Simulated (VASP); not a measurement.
Runs of VASP 6.6.1 on TiAs (CsCl type). The structure is that of space group Pm-3m (No. 221), or close to it. The cells are those of the table. 

| task | level | cell | cutoff (eV) | gap on the mesh (eV) | pressure (GPa) |
| --- | --- | --- | --- | --- | --- |
| single point | PBE | a = 3.163 Å, 2 atoms | 500 | none | 4.2 |
| single point | PBE+D3(BJ) | a = 3.130 Å, 2 atoms | 500 | none | 1.8 |
| electric field gradients | PBE | a = 3.227 Å, 2 atoms | 400 | none | -3.4 |
| electric field gradients | PBE | a = 3.258 Å, 2 atoms | 400 | none | (a) |

Alike in all rows: potentials or basis VASP PAW PBE potentials, release 64 (Ti_sv, As); no spin polarisation; k mesh 12 × 12 × 12; smearing fermi-dirac 0.03 eV.

Task: Fill in the values left out.

Result: (a) -6.3.

Caveats: an odd number of electrons without spin polarisation forces a metal; a magnetic or distorted state may lie lower; the cell stands under tension (at least some runs); the cell stands under pressure (at least some runs); three body term missing (at least some runs).

A k mesh can miss the band edges, and the runs leave out spin-orbit coupling on As.

A gap of «none» marks levels without a gap at the run's occupations.

Time and hardware: 4 timed runs behind this (inputs of 2 atoms) took 16 to 22 s of wall time each, on one MPI rank of Intel Xeon (Emerald Rapids) or Intel Xeon 8481C. Among them: PBE+D3(BJ) single point, 18 s; PBE single point, 22 s. Launch command: `mpirun -np 1 vasp_std > vasp.out`. Each time covers all that its run computed. The hosts were shared, so the times are rough.
